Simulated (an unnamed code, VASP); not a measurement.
## One calculation of Li3Sb2Pt3, two programs

```
CELL_PARAMETERS angstrom
4.65804 2.68932 4.08735
-4.65804 2.68932 4.08735
0.00000 -5.37864 4.08735
ATOMIC_POSITIONS crystal
Li 0.50000 0.50000 0.00000
Li 0.00000 0.50000 0.50000
Li 0.50000 0.00000 0.50000
Sb 0.70173 0.70173 0.70173
Sb 0.29827 0.29827 0.29827
Pt 0.50000 0.50000 0.50000
Pt 0.09868 0.09868 0.09868
Pt 0.90132 0.90132 0.90132
```

Alike in both runs: functional PBE; k mesh 6 × 6 × 6; occupations gaussian, width 0.1 eV; no spin polarisation.

The unnamed code relaxed the structure, and its values are those at the end. VASP's run is a single point on that final structure, the one shown.

|  | VASP | unnamed code |
| --- | --- | --- |
| version | VASP 6.6.1 | unnamed code |
| potentials or method | VASP PAW PBE potentials, release 64 (Li_sv, Sb_d_GW, Pt_sv_GW) | scalar-relativistic, plane waves, PAW |
| plane-wave cutoff (eV) | 880 | 420 |
| valence electrons in the cell | 93 | 93 |

|  | VASP | unnamed code | unnamed code less VASP |
| --- | --- | --- | --- |
| gap on the k mesh at the Fermi level (eV) | none | none | - |
| pressure (GPa) | 0.0 | 0.0 | 0.00 |

A gap of «none» marks a metal or a gap that the smearing closes.

Spin-orbit coupling is off throughout.

Cost of the runs:

|  | unnamed code | VASP |
| --- | --- | --- |
| wall time | 123 s | not given |
| run on | 1 thread | 1 core |
| processor | Intel Xeon at 2.7 GHz | Intel Xeon Platinum 8488C (Sapphire Rapids) |
| launch command | `dft run input.yaml --threads 1 --pin off --max-ram 2560MiB --backend cpu --events-out ev --progress --plain --runs-dir out` | `mpirun -np 1 vasp_std > vasp.out` |

Each time is that of a single run on a shared host, so it is rough. The unnamed code's time covers its whole relaxation, of 4 steps. The unnamed code was a development build. These times show the scale of the cost.
